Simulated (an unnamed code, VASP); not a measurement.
## B2SbAs in VASP and in the unnamed code

File POSCAR:

```
B2SbAs
1.0
    3.6166267930      0.0000000000      0.0000000000
    0.0000000000      3.6166267930      0.0000000000
    0.0000000000      0.0000000000      5.1329658519
As B Sb
1 2 1
Direct
    0.0000000000      0.0000000000      0.0000000000
    0.0000000000      0.5000000000      0.7698922570
    0.5000000000      0.0000000000      0.2301077430
    0.5000000000      0.5000000000      0.5000000000
```

File INCAR.step1:

```
SYSTEM = B2SbAs
PREC = Accurate ; ENCUT = 620
ISMEAR = 0 ; SIGMA = 0.01
LREAL = .False. ; LASPH = .True.
NELM = 120 ; NBANDS = 26
GGA = PE ; ALGO = Normal
EDIFF = 1E-5 ; LWAVE = .True.
LCHARG = .False. ; GGA_COMPAT = .False.
```

File INCAR.step2:

```
SYSTEM = B2SbAs
PREC = Accurate ; ENCUT = 620
EDIFF = 1E-6 ; ISMEAR = 0
SIGMA = 0.01 ; LREAL = .False.
LASPH = .True. ; NELM = 120
ALGO = Normal ; ISIF = 2
LWAVE = .False. ; LCHARG = .True.
METAGGA = R2SCAN ; LMIXTAU = .True.
LELF = .True. ; LVHAR = .True.
NBANDS = 26 ; ISTART = 1
GGA_COMPAT = .False.
```

The input KPOINTS:

```
Automatic mesh
0
Gamma
  6 6 4
  0 0 0
```

Input for the unnamed code:

```yaml
crystal:
  lattice:
    - [3.616626793, 0.0, 0.0]
    - [0.0, 3.616626793, 0.0]
    - [0.0, 0.0, 5.1329658519]
  atoms:
    - { symbol: As, position: [0.0, 0.0, 0.0] }
    - { symbol: B, position: [0.0, 0.5, 0.769892257] }
    - { symbol: Sb, position: [0.5, 0.5, 0.5] }
    - { symbol: B, position: [0.5, 0.0, 0.230107743] }
kpoints:
  mp_grid: { grid: [6, 6, 4] }
hamiltonian:
  xc: r2scan
scf:
  occupations: { method: fixed }
  n_extra_bands: 5
output:
  forces: true
  stress: true
  eigenvalues: true
```

Alike in both runs: task single point; functional r2SCAN; k mesh 6 × 6 × 4; no spin polarisation.

|  | VASP | unnamed code |
| --- | --- | --- |
| version | VASP 6.6.1 | unnamed code |
| potentials or method | VASP PAW PBE potentials, release 64 (As_d, B, Sb_d_GW) | plane waves, PAW |
| plane-wave cutoff (eV) | 620 | 500 |
| occupations | gaussian, width 0.01 eV | fixed |
| valence electrons in the cell | 36 | 36 |

The unnamed code gave:

| Item | Value |
| --- | --- |
| gap on the k mesh at the Fermi level (eV) | 1.01 |
| pressure (GPa) | -6.2 |
| rms of the force components (eV/Å) | 0.042 |

Question: Estimate VASP's values.

Answer: gap on the k mesh at the Fermi level (eV): 1.01; pressure (GPa): -6.2; rms of the force components (eV/Å): 0.044.

VASP's potentials were made for PBE, not for r2SCAN.

Spin-orbit coupling is off throughout.

How long it took:

- unnamed code: 6.3 s of wall time on 2 threads of an Arm Neoverse V1, started by `dft run input.yaml --threads 2 --pin off --max-ram 2764MiB --backend cpu --events-out ev --progress --plain --runs-dir out`.

Each time is that of a single run on a host shared with other jobs, which can slow it. A time includes anything else that the run computed. The unnamed code was a development build.
